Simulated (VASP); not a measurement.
# CaF2 in VASP: further runs

Runs on CaF2. Level: r2SCAN. Tasks: single point.

All numbers are computed with VASP 6.6.1; they aren't measurements. Logs are shortened: lines on timing, memory, paths and dates and some standing lists are left out, and cuts for length are marked.

### Step 1. The cell of the first run

Symmetry: Fm-3m, No. 225, cubic system. The conventional cell has a = 5.462 Å, b = 5.462 Å, c = 5.462 Å, α = 90.00°, β = 90.00°, γ = 90.00°. Ca (site symmetry m-3m) has 8 F at 2.37 Å within 3.1 Å. Within 3.1 Å of F (site symmetry -43m) lie 4 Ca at 2.37 Å and 6 F at 2.73 Å.

### Step 2. Single point, r2SCAN

File POSCAR:

```
CaF2
1.0
    0.0000000000      2.7310000000      2.7310000000
    2.7310000000      0.0000000000      2.7310000000
    2.7310000000      2.7310000000      0.0000000000
Ca F
1 2
Direct
    0.0000000000      0.0000000000      0.0000000000
    0.2500000000      0.2500000000      0.2500000000
    0.7500000000      0.7500000000      0.7500000000
```

File INCAR.step1:

```
SYSTEM = CaF2
PREC     = Accurate       ! precision mode
ENCUT    = 660            ! plane-wave cutoff, eV
ISMEAR   = 0              ! smearing method
SIGMA    = 0.05           ! smearing width, eV
LREAL    = .False.        ! projectors in reciprocal space
LASPH    = .True.         ! aspherical terms in the spheres
NELM     = 120            ! most SCF steps
NBANDS   = 19             ! bands
GGA      = PE             ! functional
ALGO     = Normal         ! electronic algorithm
EDIFF    = 1E-5           ! SCF threshold, eV
LWAVE    = .True.         ! write WAVECAR
LCHARG   = .False.        ! write CHGCAR
GGA_COMPAT= .False.
```

File INCAR.step2:

```
SYSTEM = CaF2
PREC     = Accurate       ! precision mode
ENCUT    = 660            ! plane-wave cutoff, eV
EDIFF    = 1E-6           ! SCF threshold, eV
ISMEAR   = 0              ! smearing method
SIGMA    = 0.05           ! smearing width, eV
LREAL    = .False.        ! projectors in reciprocal space
LASPH    = .True.         ! aspherical terms in the spheres
NELM     = 120            ! most SCF steps
ALGO     = Normal         ! electronic algorithm
ISIF     = 2              ! what is computed and relaxed
LWAVE    = .False.        ! write WAVECAR
LCHARG   = .True.         ! write CHGCAR
METAGGA  = R2SCAN         ! meta-GGA
LMIXTAU  = .True.       
LELF     = .True.         ! ELF
LVHAR    = .True.       
NBANDS   = 19             ! bands
ISTART   = 1            
GGA_COMPAT= .False.
```

File KPOINTS:

```
Automatic mesh
0
Gamma
  6 6 6
  0 0 0
```

Potentials or basis: VASP PAW PBE potentials, release 64 (Ca_sv, F).

Launch:

```sh
$ cat potpaw_PBE.64/Ca_sv/POTCAR potpaw_PBE.64/F/POTCAR > POTCAR
$ cp INCAR.step1 INCAR
$ mpirun -np 1 vasp_std > vasp.out
$ cp INCAR.step2 INCAR
$ mpirun -np 1 vasp_std > vasp.out
```

OUTCAR:

```text
SYSTEM = CaF2
   PREC = Accurate
   ENCUT = 660
   EDIFF = 1E-6
   ISMEAR = 0
   LREAL = .False.
   LASPH = .True.
   NELM = 120
   ISIF = 2
   METAGGA = R2SCAN
   ISTART = 1

 ion  position               nearest neighbor table
   1  0.000  0.000  0.000-   3 2.37   3 2.37   3 2.37   2 2.37   3 2.37   2 2.37   2 2.37   2 2.37

   2  0.250  0.250  0.250-   1 2.37   1 2.37   1 2.37   1 2.37
   3  0.750  0.750  0.750-   1 2.37   1 2.37   1 2.37   1 2.37

  LATTYP: Found a face centered cubic cell.
 ALAT       =     5.4620000000

  Lattice vectors:

 A1 = (   0.0000000000,   2.7310000000,   2.7310000000)
 A2 = (   2.7310000000,   0.0000000000,   2.7310000000)
 A3 = (   2.7310000000,   2.7310000000,   0.0000000000)

Analysis of symmetry for initial positions (statically):
=====================================================================
 Subroutine PRICEL returns:
 Original cell was already a primitive cell.

 Routine SETGRP: Setting up the symmetry group for a
 face centered cubic supercell.

 Subroutine GETGRP returns: Found 48 space group operations
 (whereof 48 operations were pure point group operations)
 out of a pool of 48 trial point group operations.

The static configuration has the point symmetry O_h .

Analysis of symmetry for dynamics (positions and initial velocities):
=====================================================================
 Subroutine PRICEL returns:
 Original cell was already a primitive cell.

 Routine SETGRP: Setting up the symmetry group for a
 face centered cubic supercell.

 Subroutine GETGRP returns: Found 48 space group operations
 (whereof 48 operations were pure point group operations)
 out of a pool of 48 trial point group operations.

The dynamic configuration has the point symmetry O_h .

 Subroutine INISYM returns: Found 48 space group operations
 (whereof 48 operations are pure point group operations),
 and found     1 'primitive' translations

----------------------------------------------------------------------------------------

                                     Primitive cell

  volume of cell :      40.7376

  direct lattice vectors                    reciprocal lattice vectors
     0.000000000  2.731000000  2.731000000    -0.183083120  0.183083120  0.183083120
     2.731000000  0.000000000  2.731000000     0.183083120 -0.183083120  0.183083120
     2.731000000  2.731000000  0.000000000     0.183083120  0.183083120 -0.183083120

  length of vectors
     3.862217239  3.862217239  3.862217239     0.317109265  0.317109265  0.317109265

  position of ions in fractional coordinates (direct lattice)
     0.000000000  0.000000000  0.000000000
     0.250000000  0.250000000  0.250000000
     0.750000000  0.750000000  0.750000000

  ion indices of the primitive-cell ions
   primitive index   ion index
                 1           1
                 2           2
                 3           3

----------------------------------------------------------------------------------------

 KPOINTS: Automatic mesh

Automatic generation of k-mesh.
 Grid dimensions read from file:
 generate k-points for:    6    6    6

 Generating k-lattice:

  Cartesian coordinates                     Fractional coordinates (reciprocal lattice)
    -0.030513853  0.030513853  0.030513853     0.166666667  0.000000000  0.000000000
     0.030513853 -0.030513853  0.030513853     0.000000000  0.166666667  0.000000000
     0.030513853  0.030513853 -0.030513853     0.000000000  0.000000000  0.166666667

  Length of vectors
     0.052851544  0.052851544  0.052851544

  Shift w.r.t. Gamma in fractional coordinates (k-lattice)
     0.000000000  0.000000000  0.000000000

 Subroutine IBZKPT returns following result:
 ===========================================

 Found     16 irreducible k-points:

 Following reciprocal coordinates:
            Coordinates               Weight
  0.000000  0.000000  0.000000      1.000000
  0.166667  0.000000  0.000000      8.000000
  0.333333  0.000000  0.000000      8.000000
  0.500000  0.000000  0.000000      4.000000
  0.166667  0.166667  0.000000      6.000000
  0.333333  0.166667  0.000000     24.000000
[... 8 lines left out ...]
 -0.333333  0.333333  0.166667     24.000000
 -0.333333  0.500000  0.166667     12.000000
   k-points           NKPTS =     16   k-points in BZ     NKDIM =     16   number of bands    NBANDS=     19
   number of dos      NEDOS =    301   number of ions     NIONS =      3
   total plane-waves  NPLWV =  32768
   dimension x,y,z NGX =    32 NGY =   32 NGZ =   32
   dimension x,y,z NGXF=    64 NGYF=   64 NGZF=   64
   ions per type =               1   2
   NGX,Y,Z   is equivalent  to a cutoff of  13.77, 13.77, 13.77 a.u.
   NGXF,Y,Z  is equivalent  to a cutoff of  27.55, 27.55, 27.55 a.u.
 SYSTEM =  CaF2
   PREC   = accura    normal or accurate (medium, high low for compatibility)
   ISTART =      1    job   : 0-new  1-cont  2-samecut
   ICHARG =      0    charge: 1-file 2-atom 10-const
   ISPIN  =      1    spin polarized calculation?
   LNONCOLLINEAR =      F non collinear calculations
   LSORBIT =      F    spin-orbit coupling
   LASPH  =      T    aspherical Exc in radial PAW
   ENCUT  =  660.0 eV  48.51 Ry    6.96 a.u.   8.09  8.09  8.09*2*pi/ulx,y,z
   NELM   =    120;   NELMIN=  2; NELMDL=  0     # of ELM steps
   EDIFF  = 0.1E-05   stopping-criterion for ELM
   LREAL  =      F    real-space projection
   EDIFFG = 0.1E-04   stopping-criterion for IOM
   NSW    =      0    number of steps for IOM
   IBRION =     -1    ionic relax: 0-MD 1-quasi-New 2-CG
   NFREE  =      0    steps in history (QN), initial steepest desc. (CG)
   ISIF   =      2    stress and relaxation
   ISYM   =      2    0-nonsym 1-usesym 2-fastsym
   POTIM  = 0.5000    time-step for ionic-motion
   TEBEG  =    0.0;   TEEND  =   0.0 temperature during run
   PSTRESS=    0.0 pullay stress
   NELECT =      24.0000    total number of electrons
   NUPDOWN=      -1.0000    fix difference up-down
   EMIN   =  10.00;   EMAX   =-10.00  energy-range for DOS
   EFERMI =   0.00;   METHOD = LEGACY
   ISMEAR =     0;   SIGMA  =   0.05  broadening in eV -4-tet -1-fermi 0-gaus
   EFERMI_NEDOS =   21; number of points for ismear=-14 and -15
   IALGO  =     38    algorithm
   IMIX   =      4    mixing-type and parameters
     AMIX     =   0.40;   BMIX     =  1.00
     AMIX_MAG =   1.60;   BMIX_MAG =  1.00
  volume/ion in A,a.u.               =      13.58        91.64
  Fermi-wavevector in a.u.,A,eV,Ry     =   1.372398  2.593457 25.626266  1.883477
  Thomas-Fermi vector in A             =   2.498009
   LORBIT       =      0    0 simple, 1 ext, 2 COOP (PROOUT), +10 PAW based schemes
   METAGGA = R2SCAN    functional components
   LHFCALC =     F    Hartree Fock is set to
   AEXX    =    0.0000 exact exchange contribution
   IVDW    =     0    specifies the selected vdW correction
   LEPSILON=     F    determine dielectric tensor
   LRPA    =     F    only Hartree local field effects (RPA)
 non-spin polarized calculation
 Gauss-broadening in eV      SIGMA  =   0.05
  energy-cutoff  :      660.00
  volume of cell :       40.74
 maximum number of plane-waves:      1588
   NGX = 17   NGY = 17   NGZ = 17

 number of electron      23.9999989 magnetization

 Free energy of the ion-electron system (eV)
  ---------------------------------------------------
  ext. energy  EPLUGINS =         0.00000000
  ---------------------------------------------------
  free energy    TOTEN  =       -25.95982719 eV

  energy without entropy =      -25.95982719  energy(sigma->0) =      -25.95982719

 E-fermi :  -1.3069     XC(G=0): -10.2437

 val. band max:       -1.5466028451   @ k =   0.5000   0.5000   0.0000
 cond. band min:       6.4048986054   @ k =   0.0000   0.0000   0.0000
 fundamental gap:      7.9515014505
 Fermi energy:        -1.3068753733

 k-point     1 :       0.0000    0.0000    0.0000
  band No.  band energies     occupation
      1     -38.7920      2.00000
      2     -22.6096      2.00000
      3     -21.8603      2.00000
      4     -18.8549      2.00000
      5     -18.8549      2.00000
      6     -18.8549      2.00000
[... 11 lines left out ...]
     18      10.6149      0.00000
     19      16.2859      0.00000

 k-point     2 :       0.1667    0.0000    0.0000
  band No.  band energies     occupation
      1     -38.7836      2.00000
      2     -22.6528      2.00000
      3     -21.9284      2.00000
      4     -18.8654      2.00000
      5     -18.8654      2.00000
      6     -18.7605      2.00000
[... 11 lines left out ...]
     18      10.5453      0.00000
     19      15.1277      0.00000

 k-point     3 :       0.3333    0.0000    0.0000
  band No.  band energies     occupation
      1     -38.7667      2.00000
      2     -22.6836      2.00000
      3     -22.1274      2.00000
      4     -18.8862      2.00000
      5     -18.8862      2.00000
      6     -18.5572      2.00000
[... 11 lines left out ...]
     18      10.4071      0.00000
     19      13.6251      0.00000

 k-point     4 :       0.5000    0.0000    0.0000
  band No.  band energies     occupation
      1     -38.7582      2.00000
      2     -22.6547      2.00000
      3     -22.2730      2.00000
      4     -18.8966      2.00000
      5     -18.8966      2.00000
      6     -18.4504      2.00000
[... 231 lines left out ...]
     18      11.2598      0.00000
     19      14.6973      0.00000

 k-point    15 :      -0.3333    0.3333    0.1667
  band No.  band energies     occupation
      1     -38.7499      2.00000
      2     -22.5683      2.00000
      3     -22.4757      2.00000
      4     -18.9391      2.00000
      5     -18.6593      2.00000
      6     -18.5563      2.00000
[... 11 lines left out ...]
     18      12.4048      0.00000
     19      14.1399      0.00000

 k-point    16 :      -0.3333    0.5000    0.1667
  band No.  band energies     occupation
      1     -38.7471      2.00000
      2     -22.7026      2.00000
      3     -22.3573      2.00000
      4     -18.9603      2.00000
      5     -18.7605      2.00000
      6     -18.4268      2.00000
[... 11 lines left out ...]
     18      13.6258      0.00000
     19      14.0478      0.00000

------------------------ aborting loop because EDIFF is reached ----------------------------------------

  FORCE on cell =-STRESS in cart. coord.  units (eV):
  Direction    XX          YY          ZZ          XY          YZ          ZX
  --------------------------------------------------------------------------------------
  -------------------------------------------------------------------------------------
  Total       -0.1821453     -0.1821453     -0.1821453      0.0000000      0.0000000      0.0000000
  in kB       -7.1636351     -7.1636351     -7.1636351      0.0000000      0.0000000      0.0000000
  external PRESSURE =      -7.1636351 kB  Pullay stress =       0.0000000 kB

 VOLUME and BASIS-vectors are now :
 -----------------------------------------------------------------------------
  energy-cutoff  :      660.00
  volume of cell :       40.74
      direct lattice vectors                 reciprocal lattice vectors
     0.000000000  2.731000000  2.731000000    -0.183083120  0.183083120  0.183083120
     2.731000000  0.000000000  2.731000000     0.183083120 -0.183083120  0.183083120
     2.731000000  2.731000000  0.000000000     0.183083120  0.183083120 -0.183083120

 POSITION                                       TOTAL-FORCE (eV/Angst)
 -----------------------------------------------------------------------------------
      0.00000      0.00000      0.00000        -0.000000      0.000000      0.000000
      1.36550      1.36550      1.36550         0.000000     -0.000000     -0.000000
      4.09650      4.09650      4.09650         0.000000      0.000000      0.000000
 -----------------------------------------------------------------------------------
    total drift:                                0.000000     -0.000000      0.000000

  FREE ENERGIE OF THE ION-ELECTRON SYSTEM (eV)
  ---------------------------------------------------
  free  energy   TOTEN  =       -25.9598271872 eV

  energy  without entropy=      -25.9598271872  energy(sigma->0) =      -25.95982719
```

Wall time 52 s (1 thread of Intel Xeon 8259CL, shared host); peak memory 0.19 GiB.

Results:

- Free energy: -25.9598 eV
- Pressure: -0.7 GPa
- Band gap on the k mesh: 7.95 eV (least direct gap 8.21 eV)

Levels at points of the mesh, in eV from the valence-band top:
```
           k point  band 9  band 10  band 11  band 12  band 13  band 14  band 15  band 16
(0.00, 0.00, 0.00)   -2.10    -0.26    -0.26    -0.26     7.95    10.01    10.01    12.16
(0.50, 0.00, 0.00)   -1.27    -1.24    -0.84    -0.84    10.20    10.20    10.67    11.23
(0.50, 0.50, 0.00)   -1.65    -0.35    -0.35     0.00     8.76    10.44    10.93    11.80
```

Caveat: the PAW data sets were made with another functional, which shifts forces and pressure a little. A k mesh can miss the band edges.

[end of part 1 of 2]
